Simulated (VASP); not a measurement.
# CaB15N15 (a cell with a defect) in VASP: further runs

Aim: see how the results for CaB15N15 (a cell with a defect) move with the level of theory and the settings. Levels: LDA, r2SCAN, PBE. Tasks: single point.

All numbers are computed with VASP 6.6.1; they aren't measurements. Logs are shortened: lines on timing, memory, paths and dates and some standing lists are left out, and cuts for length are marked.

### 1 The cell of the first run

The cell holds a defect, 31 atoms: a = 6.277 Å, b = 6.277 Å, c = 6.277 Å, α = 109.47°, β = 109.47°, γ = 109.47°.

### 2 Single point, LDA, collinear spin

File INCAR:

```
ALGO = Normal
EDIFF = 1E-6
ENCUT = 520
GGA = CA
GGA_COMPAT = False
ISIF = 2
ISMEAR = -1
ISPIN = 2
LASPH = True
LCHARG = True
LELF = True
LORBIT = 11
LREAL = Auto
LVHAR = True
LWAVE = False
MAGMOM = 0.06 0 0 0.06 0 0 0.01 0 0 0 0 0.06 0.01 0 0.01 0.06 0 0 0 0 0 0 0 0 0 0 0.01 0 0 0.01 0.01
NBANDS = 90
NELECT = 129.0
NELM = 200
NUPDOWN = 1.0
PREC = Accurate
SIGMA = 0.01
```

File KPOINTS:

```
Automatic mesh
0
Gamma
  1 1 1
  0.25 0.25 0.25
```

File POSCAR:

```
CaB15N15
1.0
   -3.6241103844      3.6241103844     -3.6241103844
    3.6241103844      3.6241103844      3.6241103844
    3.6241103844     -3.6241103844     -3.6241103844
B Ca N
15 1 15
Direct
   -0.0047949088     -0.0057292447     -0.0509165550
    0.0127512774      0.2584329084      0.7603068284
    0.0127318141      0.5087056616      0.5100215711
   -0.0048157261      0.6974825305      0.2458371976
    0.2593733607      0.0117912307      0.7603135255
    0.2593767931      0.5087360185      0.2634035039
    0.2472238688      0.7496348881      0.0012343865
    0.5096279064      0.0117921322      0.5100105178
    0.5096409449      0.2584343438      0.2633945676
    0.5006847927      0.4997486600      0.0066914814
    0.5006840159      0.7550768655      0.7513445840
    0.6985004764     -0.0057162734      0.2458778982
    0.7505727050      0.2462583441      0.0012182961
    0.7560492962      0.4997584217      0.7513569550
    0.7505668707      0.7496404528      0.4978835136
    0.1511923837      0.1502401747      0.4018429946
    0.0008207898      0.2491756905      0.0088604047
    0.0100980846      0.5062526144      0.7578443002
    0.0008049750      0.7572585219      0.5007625905
    0.2501179769     -0.0001256696      0.0088699794
    0.2574695950      0.2565054908      0.7893959221
    0.2574533168      0.5377879830      0.5081084872
    0.2501191565      0.7572786350      0.2514714208
    0.5071584463      0.0091191709      0.7578254908
    0.5387334705      0.2565096603      0.5081231698
    0.5071729042      0.5062470519      0.2607442289
    0.4994403326      0.7502498251      0.0018582412
    0.7582475073     -0.0000969353      0.5008048248
    0.7582185248      0.2491781333      0.2514869315
    0.7511599334      0.4984578675      0.0018136252
    0.7511769793      0.7502330958      0.7500763689
```

Potentials or basis: VASP PAW LDA potentials, release 64 (B, Ca_sv, N).

On the command line:

```sh
> cat potpaw_LDA.64/B/POTCAR potpaw_LDA.64/Ca_sv/POTCAR potpaw_LDA.64/N/POTCAR > POTCAR
> mpirun -np 1 vasp_std > vasp.out
```

OUTCAR:

```text
EDIFF = 1E-6
   ENCUT = 520
   GGA = CA
   ISIF = 2
   ISMEAR = -1
   ISPIN = 2
   LASPH = True
   LORBIT = 11
   LREAL = Auto
   NELECT = 129.0
   NELM = 200
   NUPDOWN = 1.0
   PREC = Accurate

 ion  position               nearest neighbor table
   1  0.995  0.994  0.949-  31 1.46  17 1.50  20 1.50  16 2.38
   2  0.013  0.258  0.760-  21 1.49  18 1.57  17 1.61  28 1.62  16 2.64
   3  0.013  0.509  0.510-  22 1.49  18 1.57  19 1.61  29 1.62  16 2.64
   4  0.995  0.697  0.246-  30 1.46  19 1.50  23 1.50  16 2.38
   5  0.259  0.012  0.760-  21 1.49  24 1.57  20 1.61  19 1.62  16 2.64
   6  0.259  0.509  0.263-  22 1.49  26 1.57  23 1.61  17 1.62  16 2.64
   7  0.247  0.750  0.001-  18 1.52  23 1.55  20 1.55  27 1.58
   8  0.510  0.012  0.510-  25 1.49  24 1.57  28 1.61  23 1.62  16 2.64
   9  0.510  0.258  0.263-  25 1.49  26 1.57  29 1.61  20 1.62  16 2.64
  10  0.501  0.500  0.007-  21 1.48  26 1.57  27 1.59  30 1.59
  11  0.501  0.755  0.751-  22 1.48  24 1.57  31 1.59  27 1.59
  12  0.699  0.994  0.246-  27 1.46  29 1.50  28 1.50  16 2.38
  13  0.751  0.246  0.001-  24 1.52  17 1.55  29 1.55  30 1.58
  14  0.756  0.500  0.751-  25 1.48  18 1.57  30 1.59  31 1.59
  15  0.751  0.750  0.498-  26 1.52  28 1.55  19 1.55  31 1.58
  16  0.151  0.150  0.402-  25 2.09  22 2.09  21 2.09  12 2.38   4 2.38   1 2.38   8 2.64   9 2.64
                             2 2.64   5 2.64   3 2.64   6 2.64
  17  0.001  0.249  0.009-   1 1.50  13 1.55   2 1.61   6 1.62
  18  0.010  0.506  0.758-   7 1.52   3 1.57   2 1.57  14 1.57
  19  0.001  0.757  0.501-   4 1.50  15 1.55   3 1.61   5 1.62
  20  0.250  1.000  0.009-   1 1.50   7 1.55   5 1.61   9 1.62
  21  0.257  0.257  0.789-  10 1.48   5 1.49   2 1.49  16 2.09
  22  0.257  0.538  0.508-  11 1.48   6 1.49   3 1.49  16 2.09
  23  0.250  0.757  0.251-   4 1.50   7 1.55   6 1.61   8 1.62
  24  0.507  0.009  0.758-  13 1.52   5 1.57   8 1.57  11 1.57
  25  0.539  0.257  0.508-  14 1.48   8 1.49   9 1.49  16 2.09
  26  0.507  0.506  0.261-  15 1.52   6 1.57   9 1.57  10 1.57
  27  0.499  0.750  0.002-  12 1.46   7 1.58  10 1.59  11 1.59
  28  0.758  1.000  0.501-  12 1.50  15 1.55   8 1.61   2 1.62
  29  0.758  0.249  0.251-  12 1.50  13 1.55   9 1.61   3 1.62
  30  0.751  0.498  0.002-   4 1.46  13 1.58  14 1.59  10 1.59
  31  0.751  0.750  0.750-   1 1.46  15 1.58  14 1.59  11 1.59

  LATTYP: Found a body centered cubic cell.
 ALAT       =     7.2482207688

  Lattice vectors:

 A1 = (  -3.6241103844,   3.6241103844,  -3.6241103844)
 A2 = (   3.6241103844,   3.6241103844,   3.6241103844)
 A3 = (   3.6241103844,  -3.6241103844,  -3.6241103844)

Analysis of symmetry for initial positions (statically):
[... 214 lines left out ...]
  ---------------------------------------------------
  ext. energy  EPLUGINS =         0.00000000
  ---------------------------------------------------
  free energy    TOTEN  =      -294.18168029 eV

  energy without entropy =     -294.18168029  energy(sigma->0) =     -294.18168029

 E-fermi :   7.6838     XC(G=0): -13.0093

 val. band max:        8.8739144348   @ k =   0.2500   0.2500   0.2500
 cond. band min:       9.3722105745   @ k =   0.2500   0.2500   0.2500
 fundamental gap:      0.4982961397
 Fermi energy:         9.2348290491

 spin component 1

 k-point     1 :       0.2500    0.2500    0.2500
  band No.  band energies     occupation
      1     -29.6472      1.00000
      2     -12.2438      1.00000
      3     -12.2435      1.00000
      4     -11.8846      1.00000
      5     -10.9937      1.00000
      6     -10.9738      1.00000
[... 68 lines left out ...]
     75      14.9872      0.00000
     76      14.9875      0.00000
 Fermi energy:         7.6838368748

 spin component 2

 k-point     1 :       0.2500    0.2500    0.2500
  band No.  band energies     occupation
      1     -29.5715      1.00000
      2     -12.1987      1.00000
      3     -12.1984      1.00000
      4     -11.7897      1.00000
      5     -10.9366      1.00000
      6     -10.9357      1.00000
[... 68 lines left out ...]
     75      15.0400      0.00000
     76      15.0403      0.00000
 [bands above 76 left out]

------------------------ aborting loop because EDIFF is reached ----------------------------------------

  FORCE on cell =-STRESS in cart. coord.  units (eV):
  Direction    XX          YY          ZZ          XY          YZ          ZX
  --------------------------------------------------------------------------------------
  -------------------------------------------------------------------------------------
  Total       -2.0178785     -2.0145656     -2.0141874      0.8470936     -0.8439311     -0.8417511
  in kB      -16.9801432    -16.9522659    -16.9490830      7.1281651     -7.1015534     -7.0832087
  external PRESSURE =     -16.9604974 kB  Pullay stress =       0.0000000 kB

 VOLUME and BASIS-vectors are now :
 -----------------------------------------------------------------------------
  energy-cutoff  :      520.00
  volume of cell :      190.40
      direct lattice vectors                 reciprocal lattice vectors
    -3.624110384  3.624110384 -3.624110384     0.000000000  0.137964893 -0.137964893
     3.624110384  3.624110384  3.624110384     0.137964893  0.137964893  0.000000000
     3.624110384 -3.624110384 -3.624110384     0.137964893  0.000000000 -0.137964893

 POSITION                                       TOTAL-FORCE (eV/Angst)
 -----------------------------------------------------------------------------------
      3.43620      3.77050     -3.44297        -0.009918      0.070228      0.008390
      3.64581     -1.77263     -1.86506        -0.015508      0.002803      0.020157
      3.64584      0.04137     -0.05091        -0.015364     -0.019897     -0.004297
     -0.18796      5.24347     -1.96985        -0.008356     -0.010649     -0.072727
      1.85820     -1.77273     -3.65273        -0.021521      0.003208      0.017406
      1.85831      1.82912     -0.05090        -0.022895     -0.018161     -0.003278
[... 23 lines left out ...]
     -0.90925      4.52218     -0.92239         0.001665      0.001712     -0.039880
      2.71494      2.72292     -2.72178         0.000933      0.037695     -0.000933
 -----------------------------------------------------------------------------------
    total drift:                                0.003120      0.003392      0.000530

  FREE ENERGIE OF THE ION-ELECTRON SYSTEM (eV)
  ---------------------------------------------------
  free  energy   TOTEN  =      -294.1816802890 eV

  energy  without entropy=     -294.1816802890  energy(sigma->0) =     -294.18168029

 total charge

# of ion       s       p       d       tot
------------------------------------------
    1        0.720   1.392   0.000   2.112
    2        0.666   1.359   0.000   2.026
    3        0.666   1.359   0.000   2.026
    4        0.720   1.392   0.000   2.112
    5        0.666   1.359   0.000   2.026
    6        0.666   1.359   0.000   2.026
[... 23 lines left out ...]
   30        1.200   2.739   0.000   3.939
   31        1.200   2.739   0.000   3.939
--------------------------------------------------
tot         30.309  67.799   0.644  98.752

 magnetization (x)

# of ion       s       p       d       tot
------------------------------------------
    1        0.006   0.102   0.000   0.108
    2        0.003   0.005   0.000   0.007
    3        0.003   0.005   0.000   0.007
    4        0.006   0.102   0.000   0.108
    5        0.003   0.005   0.000   0.007
    6        0.003   0.005   0.000   0.007
[... 23 lines left out ...]
   30        0.000   0.014   0.000   0.014
   31        0.000   0.014   0.000   0.014
--------------------------------------------------
tot          0.065   0.462   0.040   0.566
```

It took 1.7 min on 1 thread of Intel Xeon (Emerald Rapids), shared host; peak memory 0.29 GiB.

What came out:

```
Free energy                                           : -294.1817 eV
Largest force                                         : 0.091 eV/Å
Net moment                                            : 1.00 μB per cell
Site moments                                          : B +0.11, +0.01 (each value once); Ca +0.09; N +0.00, +0.01 (each value once) μB
Valence electrons inside the program's atomic spheres : B 2.11, 2.03, 2.08, 2.02, 2.05 (each value once); Ca 8.66; N 3.92, 3.94, 4.02 (each value once)
```

Forces in eV/Å, atoms in the order of the input:
```
B   -0.010  0.070  0.008
B   -0.016  0.003  0.020
B   -0.015 -0.020 -0.004
B   -0.008 -0.011 -0.073
B   -0.022  0.003  0.017
B   -0.023 -0.018 -0.003
B    0.006  0.007 -0.006
B    0.004 -0.020  0.012
B    0.003 -0.016  0.019
B   -0.015  0.022  0.013
B   -0.013 -0.013 -0.022
B    0.072 -0.014  0.012
B    0.008  0.005 -0.004
B    0.020 -0.016  0.016
B    0.003  0.007 -0.006
Ca   0.031  0.032 -0.032
N   -0.038 -0.003  0.000
N    0.010  0.000 -0.002
N   -0.039  0.001  0.002
N    0.002 -0.003  0.039
N    0.039 -0.072 -0.035
N    0.038  0.037  0.073
N    0.001 -0.041  0.003
N    0.002  0.005 -0.014
N   -0.073  0.041 -0.035
N    0.002  0.012 -0.003
N    0.035  0.000  0.001
N   -0.004 -0.001  0.043
N   -0.003 -0.038  0.002
N    0.002  0.002 -0.040
N    0.001  0.038 -0.001
```

Caveat: the k points lie up to 1.23 Å⁻¹ apart, too coarse for converged energies, forces and pressures; the cell carries a net charge on a neutralising background, which shifts energy and pressure; the cell is charged against a uniform background, so pressure and absolute levels hang on convention; the total moment is fixed, so each spin has its own Fermi level and the state may be an excited one.

(Continued in part 2 of 2.)
